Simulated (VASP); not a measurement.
# Ir in VASP: relaxation of the atoms with PBE+D3(BJ)

Aim: the relaxation of the atoms of Ir with PBE+D3(BJ).

All numbers are computed with VASP 6.6.1; they aren't measurements. Logs are shortened: lines on timing, memory, paths and dates and some standing lists are left out, and cuts for length are marked.

### 1 The cell of the first run

The cell holds a slab with vacuum, 13 atoms: a = 5.431 Å, b = 5.431 Å, c = 16.434 Å, α = 90.00°, β = 90.00°, γ = 60.00°.

### 2 Relaxation of the atoms, PBE+D3(BJ)

INCAR

```
SYSTEM = Ir
PREC = Accurate ; ENCUT = 520
EDIFF = 1E-6 ; ISMEAR = 0
SIGMA = 0.05 ; LREAL = .False.
LASPH = .True. ; NELM = 100
ALGO = Normal ; ISIF = 2
LWAVE = .False. ; LCHARG = .False.
GGA = PE ; IVDW = 12
IBRION = 2 ; NSW = 80
EDIFFG = -0.03 ; KPAR = 4
```

KPOINTS

```
Automatic mesh
0
Gamma
  4 4 1
  0 0 0
```

POSCAR

```
Ir
1.0
    5.4305800000      0.0000000000      0.0000000000
    2.7152900000      4.7030200000      0.0000000000
    0.0000000000      0.0000000000     16.4340500000
Ir
13
Selective dynamics
Direct
    0.1666667000      0.1666667000      0.0608493000  F F F
    0.6666667000      0.1666667000      0.0608493000  F F F
    0.1666667000      0.6666667000      0.0608493000  F F F
    0.6666667000      0.6666667000      0.0608493000  F F F
   -0.1666667000      0.3333333000      0.1957536000  T T T
    0.3333333000      0.3333333000      0.1957536000  T T T
   -0.1666667000      0.8333333000      0.1957536000  T T T
    0.3333333000      0.8333333000      0.1957536000  T T T
    0.0000000000      0.0000000000      0.3306580000  T T T
    0.5000000000      0.0000000000      0.3306580000  T T T
    0.0000000000      0.5000000000      0.3306580000  T T T
    0.5000000000      0.5000000000      0.3306580000  T T T
    0.7615585000      0.5042885000      0.4888661000  T T T
```

Potentials or basis: VASP PAW PBE potentials, release 64 (Ir).

On the command line:

```
$ cat potpaw_PBE.64/Ir/POTCAR > POTCAR
$ mpirun -np 4 vasp_std > vasp.out
```

OUTCAR:

```text
SYSTEM = Ir
   PREC = Accurate
   ENCUT = 520
   EDIFF = 1E-6
   ISMEAR = 0
   LREAL = .False.
   LASPH = .True.
   NELM = 100
   ISIF = 2
   GGA = PE
   IVDW = 12
   IBRION = 2
   NSW = 80
   EDIFFG = -0.03
 IVDW          = 12

 ion  position               nearest neighbor table
   1  0.167  0.167  0.061-   6 2.72   8 2.72   5 2.72   3 2.72   3 2.72   4 2.72   4 2.72   2 2.72
                             2 2.72
   2  0.667  0.167  0.061-   5 2.72   7 2.72   6 2.72   4 2.72   3 2.72   4 2.72   3 2.72   1 2.72
                             1 2.72
   3  0.167  0.667  0.061-   8 2.72   6 2.72   7 2.72   1 2.72   1 2.72   2 2.72   2 2.72   4 2.72
                             4 2.72
   4  0.667  0.667  0.061-   7 2.72   5 2.72   8 2.72   2 2.72   1 2.72   2 2.72   1 2.72   3 2.72
                             3 2.72
   5  0.833  0.333  0.196-   2 2.72   4 2.72   1 2.72   7 2.72   7 2.72   8 2.72   8 2.72   6 2.72
                             6 2.72   9 2.72  12 2.72  11 2.72
   6  0.333  0.333  0.196-   1 2.72   3 2.72   2 2.72   8 2.72   7 2.72   8 2.72   7 2.72   5 2.72
                             5 2.72  10 2.72  11 2.72  12 2.72
   7  0.833  0.833  0.196-   4 2.72   2 2.72   3 2.72   5 2.72   5 2.72   6 2.72   6 2.72   8 2.72
                             8 2.72  11 2.72  10 2.72   9 2.72
   8  0.333  0.833  0.196-   3 2.72   1 2.72   4 2.72   6 2.72   5 2.72   6 2.72   5 2.72   7 2.72
                             7 2.72  12 2.72   9 2.72  10 2.72
   9  0.000  0.000  0.331-  11 2.72  11 2.72  12 2.72  12 2.72  10 2.72  10 2.72   5 2.72   8 2.72
                             7 2.72
  10  0.500  0.000  0.331-  12 2.72  11 2.72  12 2.72  11 2.72   9 2.72   9 2.72   6 2.72   7 2.72
                             8 2.72
  11  0.000  0.500  0.331-   9 2.72   9 2.72  10 2.72  10 2.72  12 2.72  12 2.72   7 2.72   6 2.72
                             5 2.72  13 2.90
  12  0.500  0.500  0.331-  10 2.72   9 2.72  10 2.72   9 2.72  11 2.72  11 2.72   8 2.72   5 2.72
                             6 2.72  13 2.97
  13  0.762  0.504  0.489-  11 2.90  12 2.97

  LATTYP: Found a hexagonal cell.
 ALAT       =     5.4305797945
 C/A-ratio  =     3.0262054185

  Lattice vectors:

 A1 = (  -2.7152900000,  -4.7030200000,   0.0000000000)
 A2 = (   5.4305800000,   0.0000000000,   0.0000000000)
 A3 = (   0.0000000000,   0.0000000000,  16.4340500000)

Analysis of symmetry for initial positions (statically):
=====================================================================
 Subroutine PRICEL returns:
 Original cell was already a primitive cell.

 Routine SETGRP: Setting up the symmetry group for a
 hexagonal supercell.

 Subroutine GETGRP returns: Found  1 space group operations
 (whereof  1 operations were pure point group operations)
 out of a pool of 24 trial point group operations.

The static configuration has the point symmetry C_1 .

Analysis of symmetry for dynamics (positions and initial velocities):
=====================================================================
 Subroutine PRICEL returns:
 Original cell was already a primitive cell.

 Routine SETGRP: Setting up the symmetry group for a
 hexagonal supercell.

 Subroutine GETGRP returns: Found  1 space group operations
 (whereof  1 operations were pure point group operations)
 out of a pool of 24 trial point group operations.

The dynamic configuration has the point symmetry C_1 .

Analysis of constrained symmetry for selective dynamics:
=====================================================================
 Subroutine PRICEL returns:
 Original cell was already a primitive cell.

 Routine SETGRP: Setting up the symmetry group for a
 hexagonal supercell.

 Subroutine GETGRP returns: Found  1 space group operations
 (whereof  1 operations were pure point group operations)
 out of a pool of 24 trial point group operations.

The constrained configuration has the point symmetry C_1 .

 Subroutine INISYM returns: Found  1 space group operations
 (whereof  1 operations are pure point group operations),
 and found     1 'primitive' translations

----------------------------------------------------------------------------------------

                                     Primitive cell

  volume of cell :     419.7277

  direct lattice vectors                    reciprocal lattice vectors
     5.430580000  0.000000000  0.000000000     0.184142394 -0.106314666  0.000000000
     2.715290000  4.703020000  0.000000000     0.000000000  0.212629332  0.000000000
     0.000000000  0.000000000 16.434050000     0.000000000  0.000000000  0.060849273

  length of vectors
     5.430580000  5.430579795 16.434050000     0.212629324  0.212629332  0.060849273

  position of ions in fractional coordinates (direct lattice)
     0.166666700  0.166666700  0.060849300
     0.666666700  0.166666700  0.060849300
     0.166666700  0.666666700  0.060849300
     0.666666700  0.666666700  0.060849300
     0.833333300  0.333333300  0.195753600
     0.333333300  0.333333300  0.195753600
     0.833333300  0.833333300  0.195753600
     0.333333300  0.833333300  0.195753600
     0.000000000  0.000000000  0.330658000
     0.500000000  0.000000000  0.330658000
     0.000000000  0.500000000  0.330658000
     0.500000000  0.500000000  0.330658000
     0.761558500  0.504288500  0.488866100

  ion indices of the primitive-cell ions
   primitive index   ion index
                 1           1
                 2           2
                 3           3
                 4           4
                 5           5
                 6           6
                 7           7
                 8           8
                 9           9
                10          10
                11          11
                12          12
                13          13

----------------------------------------------------------------------------------------

 KPOINTS: Automatic mesh

Automatic generation of k-mesh.
 Grid dimensions read from file:
 generate k-points for:    4    4    1

 Generating k-lattice:

  Cartesian coordinates                     Fractional coordinates (reciprocal lattice)
     0.046035598 -0.026578666  0.000000000     0.250000000  0.000000000  0.000000000
     0.000000000  0.053157333  0.000000000     0.000000000  0.250000000  0.000000000
     0.000000000  0.000000000  0.060849273     0.000000000  0.000000000  1.000000000

  Length of vectors
     0.053157331  0.053157333  0.060849273

  Shift w.r.t. Gamma in fractional coordinates (k-lattice)
     0.000000000  0.000000000  0.000000000

 Subroutine IBZKPT returns following result:
 ===========================================

 Found     10 irreducible k-points:

 Following reciprocal coordinates:
            Coordinates               Weight
  0.000000  0.000000  0.000000      1.000000
  0.250000  0.000000  0.000000      2.000000
  0.250000  0.250000  0.000000      2.000000
  0.000000  0.250000  0.000000      2.000000
  0.500000  0.000000  0.000000      1.000000
  0.500000  0.500000  0.000000      1.000000
  0.000000  0.500000  0.000000      1.000000
  0.500000  0.250000  0.000000      2.000000
  0.250000  0.500000  0.000000      2.000000
 -0.250000  0.250000  0.000000      2.000000
   k-points           NKPTS =     10   k-points in BZ     NKDIM =     10   number of bands    NBANDS=     70
   number of dos      NEDOS =    301   number of ions     NIONS =     13
   total plane-waves  NPLWV = 201600
   dimension x,y,z NGX =    40 NGY =   40 NGZ =  126
   dimension x,y,z NGXF=    80 NGYF=   80 NGZF=  252
   ions per type =              13
   NGX,Y,Z   is equivalent  to a cutoff of  12.25, 12.25, 12.75 a.u.
   NGXF,Y,Z  is equivalent  to a cutoff of  24.49, 24.49, 25.49 a.u.
 SYSTEM =  Ir
   PREC   = accura    normal or accurate (medium, high low for compatibility)
   ISTART =      0    job   : 0-new  1-cont  2-samecut
   ICHARG =      2    charge: 1-file 2-atom 10-const
   ISPIN  =      1    spin polarized calculation?
   LNONCOLLINEAR =      F non collinear calculations
   LSORBIT =      F    spin-orbit coupling
   LASPH  =      T    aspherical Exc in radial PAW
   ENCUT  =  520.0 eV  38.22 Ry    6.18 a.u.  10.10 10.10 30.56*2*pi/ulx,y,z
   NELM   =    100;   NELMIN=  2; NELMDL= -5     # of ELM steps
   EDIFF  = 0.1E-05   stopping-criterion for ELM
   LREAL  =      F    real-space projection
   EDIFFG = -.3E-01   stopping-criterion for IOM
   NSW    =     80    number of steps for IOM
   IBRION =      2    ionic relax: 0-MD 1-quasi-New 2-CG
   NFREE  =      1    steps in history (QN), initial steepest desc. (CG)
   ISIF   =      2    stress and relaxation
   ISYM   =      2    0-nonsym 1-usesym 2-fastsym
   POTIM  = 0.5000    time-step for ionic-motion
   TEBEG  =    0.0;   TEEND  =   0.0 temperature during run
   PSTRESS=    0.0 pullay stress
   NELECT =     117.0000    total number of electrons
   NUPDOWN=      -1.0000    fix difference up-down
   EMIN   =  10.00;   EMAX   =-10.00  energy-range for DOS
   EFERMI =   0.00;   METHOD = LEGACY
   ISMEAR =     0;   SIGMA  =   0.05  broadening in eV -4-tet -1-fermi 0-gaus
   EFERMI_NEDOS =   21; number of points for ismear=-14 and -15
   IALGO  =     38    algorithm
   IMIX   =      4    mixing-type and parameters
     AMIX     =   0.40;   BMIX     =  1.00
     AMIX_MAG =   1.60;   BMIX_MAG =  1.00
  volume/ion in A,a.u.               =      32.29       217.88
  Fermi-wavevector in a.u.,A,eV,Ry     =   1.069418  2.020907 15.560375  1.143655
  Thomas-Fermi vector in A             =   2.205097
   LORBIT       =      0    0 simple, 1 ext, 2 COOP (PROOUT), +10 PAW based schemes
   GGA     = PE    functional components
   LHFCALC =     F    Hartree Fock is set to
   AEXX    =    0.0000 exact exchange contribution
   IVDW    =    12    specifies the selected vdW correction
   LEPSILON=     F    determine dielectric tensor
   LRPA    =     F    only Hartree local field effects (RPA)
 conjugate gradient relaxation of ions
 non-spin polarized calculation
 Gauss-broadening in eV      SIGMA  =   0.05
  energy-cutoff  :      520.00
  volume of cell :      419.73
 maximum number of plane-waves:     11316
   NGX = 21   NGY = 21   NGZ = 61

--------------------------------------- Ionic step        1  -------------------------------------------

 number of electron     117.0000003 magnetization

 Free energy of the ion-electron system (eV)
  ---------------------------------------------------
  ext. energy  EPLUGINS =         0.00000000
  ---------------------------------------------------
  free energy    TOTEN  =      -103.50243141 eV

  energy without entropy =     -103.48231520  energy(sigma->0) =     -103.49237331

------------------------ aborting loop because EDIFF is reached ----------------------------------------

 Edisp (eV)   -6.32847

 E8    (eV) :    -3.0585
[... 138 lines left out ...]
  FREE ENERGIE OF THE ION-ELECTRON SYSTEM (eV)
  ---------------------------------------------------
  free  energy   TOTEN  =      -103.5925378549 eV

  energy  without entropy=     -103.5722441370  energy(sigma->0) =     -103.58239100

[... ionic steps 4 to 48 ...]

--------------------------------------- Ionic step       49  -------------------------------------------

 number of electron     117.0000007 magnetization

------------------------ aborting loop because EDIFF is reached ----------------------------------------
[... 97 lines left out ...]
--------------------------------------- Ionic step       51  -------------------------------------------

 number of electron     117.0000007 magnetization

 Free energy of the ion-electron system (eV)
  ---------------------------------------------------
  ext. energy  EPLUGINS =         0.00000000
  ---------------------------------------------------
  free energy    TOTEN  =      -105.69904082 eV

  energy without entropy =     -105.67617612  energy(sigma->0) =     -105.68760847

 E-fermi :   1.8172     XC(G=0):  -7.4121

 val. band max:        1.7869841477   @ k =   0.0000   0.2500   0.0000
 cond. band min:       1.8203870884   @ k =   0.2500   0.0000   0.0000
 fundamental gap:      0.0334029407
 Fermi energy:         1.8172327464

 k-point     1 :       0.0000    0.0000    0.0000
  band No.  band energies     occupation
      1      -8.5087      2.00000
      2      -6.7327      2.00000
      3      -6.0619      2.00000
      4      -5.7796      2.00000
      5      -5.7200      2.00000
      6      -5.7197      2.00000
[... 763 lines left out ...]
  FREE ENERGIE OF THE ION-ELECTRON SYSTEM (eV)
  ---------------------------------------------------
  free  energy   TOTEN  =      -112.1335422335 eV

  energy  without entropy=     -112.1106775315  energy(sigma->0) =     -112.12210988

 reached required accuracy - stopping structural energy minimisation
```

Run time: 1.9 h. Hardware: 4 MPI ranks of Intel Xeon Platinum 8488C (Sapphire Rapids), shared host; peak memory 0.65 GiB.

What came out:

* Free energy: -112.1335 eV
* Band gap on the k mesh: zero (an odd number of electrons rules out a gap without spin polarisation)
* Dispersion energy per atom: -0.495 eV

Final structure:
```xyz
13
Lattice="5.4306 0.0000 0.0000 2.7153 4.7030 0.0000 0.0000 0.0000 16.4340" Properties=species:S:1:pos:R:3 pbc="T T T"
Ir    1.3576    0.7838    1.0000
Ir    4.0729    0.7838    1.0000
Ir    2.7153    3.1353    1.0000
Ir    5.4306    3.1353    1.0000
Ir    5.4296    1.5696    3.1319
Ir    2.7140    1.5698    3.2021
Ir    6.7864    3.9232    3.2043
Ir    4.0730    3.9232    3.2034
Ir    2.7142    4.6835    5.3818
Ir    2.7143    0.0030    5.3644
Ir    1.3852    2.3724    5.3811
Ir    4.0425    2.3727    5.3804
Ir    5.4269    1.5882    7.2976
```

Levels at points of the mesh, in eV from the Fermi level:
| k point | band 57 | band 58 | band 59 | band 60 | band 61 | band 62 |
| --- | --- | --- | --- | --- | --- | --- |
| (0.00, 0.00, 0.00) | 0.61 | 0.62 | 0.84 | 0.84 | 0.96 | 0.98 |
| (0.50, 0.00, 0.00) | -0.64 | -0.47 | -0.44 | -0.34 | -0.21 | -0.16 |
| (0.50, 0.50, 0.00) | -0.64 | -0.47 | -0.44 | -0.34 | -0.21 | -0.16 |
| (0.00, 0.50, 0.00) | -0.64 | -0.47 | -0.44 | -0.33 | -0.22 | -0.17 |

Caveat: there is no dipole correction, which matters where the two faces differ; spin-orbit coupling is left out, which moves the levels of the heavy elements.

The gap in the log of VASP goes by the Fermi energy; the results here count the filled bands.